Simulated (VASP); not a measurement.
A run of VASP 6.6.1 is set up as follows.

The input INCAR:

```
PREC = Accurate
ENCUT = 500
EDIFF = 1E-6
ISMEAR = 0
SIGMA = 0.1
LREAL = False
LASPH = True
NELM = 200
ALGO = Normal
ISIF = 2
LWAVE = False
LCHARG = False
MAGMOM = 0 0 0
LORBIT = 11
LSORBIT = True
GGA_COMPAT = False
LORBMOM = True
LMAXMIX = 4
GGA = PS
NBANDS = 21
```

KPOINTS

```
regular mesh
0
Gamma
  16 16 16
```

POSCAR

```
Hf
1.0
    0.0000000000      2.2697177573      2.2697177573
    2.2697177573      0.0000000000      2.2697177573
    2.2697177573      2.2697177573      0.0000000000
Hf
1
Direct
    0.0000000000      0.0000000000      0.0000000000
```

Potentials or basis: VASP PAW PBE potentials, release 64 (Hf_pv).

The run is started by

```bash
$ cat potpaw_PBE.64/Hf_pv/POTCAR > POTCAR
$ mpirun -np 1 vasp_ncl > vasp.out
```

Problem. Estimate the pressure.

Solution. -8.4 GPa.

Problem. Predict the net moment.

Solution. 0.00 μB per cell.

Moments on the atoms (μB; x, y, z):
```
Hf  0.00 0.00 0.00
```

Caveat: the cell stands under tension; the PAW data sets were made with another functional, which shifts forces and pressure a little.

The PBEsol single point with spin-orbit coupling behind this took 76 s of wall time on one MPI rank of Intel Xeon 8481C. The host was shared with other jobs, which can slow a run.
